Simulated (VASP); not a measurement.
Here is a VASP 6.6.1 calculation.

Contents of INCAR:

```
SYSTEM = Ho2O
  PREC = Accurate
  ENCUT = 600
  EDIFF = 1E-6
  ISMEAR = 0
  SIGMA = 0.1
  LREAL = .FALSE.
  LASPH = .TRUE.
  NELM = 200
  ALGO = Normal
  ISIF = 2
  LWAVE = .FALSE.
  LCHARG = .FALSE.
  GGA = PE
  NBANDS = 33
  GGA_COMPAT = .FALSE.
  LMAXMIX = 6
```

The input KPOINTS:

```
regular mesh
0
G
  12 12 4
  0 0 0
```

The input POSCAR:

```
Ho2O
1.0
    3.7445508761      0.0000000000      0.0000000000
   -1.8722754381      3.2428761844      0.0000000000
    0.0000000000      0.0000000000     11.1234751961
Ho O
4 2
Direct
    0.6666666667      0.3333333333      0.2500000000
    0.3333333333      0.6666666667      0.7500000000
    0.0000000000      0.0000000000      0.0000000000
    0.0000000000      0.0000000000      0.5000000000
    0.0000000000      0.0000000000      0.2500000000
    0.0000000000      0.0000000000      0.7500000000
```

Potentials or basis: VASP PAW PBE potentials, release 64 (Ho_3, O), 4f in core.

The run is started by

```sh
$ cat potpaw_PBE.64/Ho_3/POTCAR potpaw_PBE.64/O/POTCAR > POTCAR
$ mpirun -np 1 vasp_std > vasp.out
```

Question: Estimate the pressure.

Answer: 0.9 GPa.

Question: What does it give for the band gap on the k mesh?

Answer: Zero (bands 24 and 25 overlap by 1.52 eV).

Stress tensor (GPa, compression positive):
```
1.32 0.00 0.00
0.00 1.32 0.00
0.00 0.00 0.08
```

Caveat: spin-orbit coupling is left out, which moves the levels of the heavy elements; the 4f electrons are frozen in the core, so they carry no moment and show no levels; the run has no spin polarisation. With open d or f shells a metallic result of PBE can be an artefact of self-interaction; +U or a hybrid may open a gap.

Run time: the PBE single point behind this (6 atoms in its input) took 3.7 min (wall time) on one MPI rank of Intel Xeon 6975P-C (Granite Rapids). The host was shared with other jobs, which can slow a run.
